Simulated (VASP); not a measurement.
Write the native input for VASP 6.6.1 that does the following.

| Quantity | Value |
| --- | --- |
| Task | single point |
| Functional | LDA |
| Potentials or basis | VASP PAW LDA potentials, release 64 (Ge_d) |
| Cutoff | 520 eV |
| k mesh | 9 × 9 × 9 |
| Occupations | gaussian, width 0.15 eV |
| Spin | no spin polarisation |
| Dipole correction | no |
| Further INCAR settings | ALGO = Fast; EDIFF = 1e-06; NBANDS = 66 |

The structure of Ge lies in POSCAR:

```
Ge
1.0
    5.1241000000      2.9584005144      2.1684000000
   -5.1241000000      2.9584005144      2.1684000000
    0.0000000000     -5.9168010287      2.1684000000
Ge
8
Direct
    0.7160372198      0.7160372198      0.7160372198
    0.2839627802      0.2839627802      0.2839627802
    0.0289443365      0.7253625346      0.5322921793
    0.5322921793      0.0289443365      0.7253625346
    0.7253625346      0.5322921793      0.0289443365
    0.9710556635      0.2746374654      0.4677078207
    0.4677078207      0.9710556635      0.2746374654
    0.2746374654      0.4677078207      0.9710556635
```

The input as run:

INCAR

```
  PREC = Accurate
  ENCUT = 520
  EDIFF = 1E-6
  ISMEAR = 0
  SIGMA = 0.15
  LREAL = F
  LASPH = T
  NELM = 80
  ALGO = Fast
  ISIF = 2
  LWAVE = F
  LCHARG = T
  GGA = CA
  LVHAR = T
  NBANDS = 66
  KPAR = 4
```

KPOINTS

```
Automatic mesh
0
Gamma
  9 9 9
```

Potentials or basis: VASP PAW LDA potentials, release 64 (Ge_d).

The run is started by

```sh
$ cat potpaw_LDA.64/Ge_d/POTCAR > POTCAR
$ mpirun -np 4 vasp_std > vasp.out
```

Results of the run:

```json
{
 "Pressure": "-9.5 GPa",
 "Largest force": "0.636 eV/Å",
 "Band gap on the k mesh": "zero (bands 56 and 57 overlap by 0.63 eV)"
}
```

Caveat: the cell stands under tension; semilocal functionals underestimate gaps, and a narrow one can read as zero.

It took 9.8 min on 4 MPI ranks on Oxide Virtual Turin-like Processor (shared host), peak memory 0.97 GiB a rank.
